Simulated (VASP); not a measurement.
Set up this calculation in VASP 6.6.1, as the native input.

```yaml
Task: single point
Functional: PBE
Potentials_or_basis: VASP PAW PBE potentials, release 64 (Ti_sv, Zn)
Cutoff: 400 eV
k_mesh: 16 × 16 × 1
Occupations: gaussian, width 0.1 eV
Spin: no spin polarisation
Dipole_correction: yes
Further_INCAR_settings: ALGO = Normal; EDIFF = 1e-06; NBANDS = 58; NELMDL = -8
```

The structure of Ti3Zn lies in POSCAR:

```
Ti3Zn
1.0
    3.0210253200      0.0000000000      0.0000000000
    0.0000000000      3.0210253200      0.0000000000
    0.0000000000      0.0000000000     30.4103531941
Ti Zn
6 2
Direct
    0.5000000000      0.5000000000      0.2959518406
    0.0000000000      0.0000000000      0.3559975504
    0.0000000000      0.0000000000      0.4699771501
    0.5000000000      0.5000000000      0.5303537725
    0.5000000000      0.5000000000      0.6453243726
    0.0000000000      0.0000000000      0.7029046275
    0.5000000000      0.5000000000      0.4129873502
    0.0000000000      0.0000000000      0.5878526035
```

The input as run:

INCAR

```
SYSTEM = Ti3Zn
ALGO     = Normal         ! electronic algorithm
DIPOL    = 0.5 0.5 0.500
EDIFF    = 1E-6           ! SCF threshold, eV
ENCUT    = 400            ! plane-wave cutoff, eV
GGA      = PE             ! functional
GGA_COMPAT= .False.      
IDIPOL   = 3            
ISIF     = 2              ! what is computed and relaxed
ISMEAR   = 0              ! smearing method
LASPH    = .True.         ! aspherical terms in the spheres
LCHARG   = .True.         ! write CHGCAR
LDIPOL   = .True.       
LELF     = .True.         ! ELF
LREAL    = .False.        ! projectors in reciprocal space
LVACPOTAV= .True.       
LVHAR    = .True.       
LWAVE    = .False.        ! write WAVECAR
NBANDS   = 58             ! bands
NELM     = 120            ! most SCF steps
NELMDL   = -8           
PREC     = Accurate       ! precision mode
SIGMA    = 0.1            ! smearing width, eV
```

KPOINTS

```
k-points
0
Gamma
  16 16 1
  0 0 0
```

Potentials or basis: VASP PAW PBE potentials, release 64 (Ti_sv, Zn).

The run is started by

```bash
$ cat potpaw_PBE.64/Ti_sv/POTCAR potpaw_PBE.64/Zn/POTCAR > POTCAR
$ mpirun -np 1 vasp_std > vasp.out
```

It gave:

| Quantity | Value |
| --- | --- |
| Largest force | 0.486 eV/Å |
| Band gap on the k mesh | zero (bands 48 and 49 overlap by 0.82 eV) |

Wall time 15 min on 1 thread of AMD EPYC 9R45 96-Core Processor (Zen 5), with other jobs on the host, peak memory 0.48 GiB.
